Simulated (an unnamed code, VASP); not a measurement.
## One calculation of PbO2, two programs

```xyz
3
Lattice="0.0000 2.7020 2.7020 2.7020 0.0000 2.7020 2.7020 2.7020 0.0000" Properties=species:S:1:pos:R:3 pbc="T T T"
Pb    0.0000    0.0000    0.0000
O     1.3510    1.3510    1.3510
O     4.0980    4.0530    4.0530
```

Change from the starting cell: one atom moved.

Alike in both runs: task single point; functional PBEsol; k mesh 12 × 12 × 12; occupations gaussian, width 0.1 eV; no spin polarisation.

```csv
,VASP,unnamed code
version,VASP 6.6.1,unnamed code
potentials or method,"VASP PAW PBE potentials, release 64 (Pb_d, O)","scalar-relativistic, plane waves, PAW"
plane-wave cutoff (eV),520,420
valence electrons in the cell,26,26
```

VASP gave:

```
gap on the k mesh at the Fermi level (eV)                     : none
pressure (GPa)                                                : -5.6
traceless stress, the component that is largest in VASP (GPa) : 0.21
rms of the force components (eV/Å)                            : 0.116
```

Estimate the unnamed code's values.

gap on the k mesh at the Fermi level (eV): none; pressure (GPa): -5.8; traceless stress, the component that is largest in VASP (GPa): 0.18; rms of the force components (eV/Å): 0.114.

VASP's potentials were made for PBE, not for PBEsol. Atom by atom the forces differ by 0.002 eV/Å (rms over components). A gap of «none» marks a metal or a gap that the smearing closes. The functional is the same, so the differences come from potentials, cutoffs and numerics.

Neither program's run includes spin-orbit coupling.

Cost of the runs:

- unnamed code: 18 s of wall time on 1 thread (processor not recorded), started by `dft run input.yaml --threads 1 --pin off --max-ram 1331MiB --backend cpu --events-out ev --progress --plain --runs-dir out`.

Each time is that of a single run on a shared host, so it is rough. A run may also have computed things that aren't shown. The unnamed code was a development build. These times show the scale of the cost.
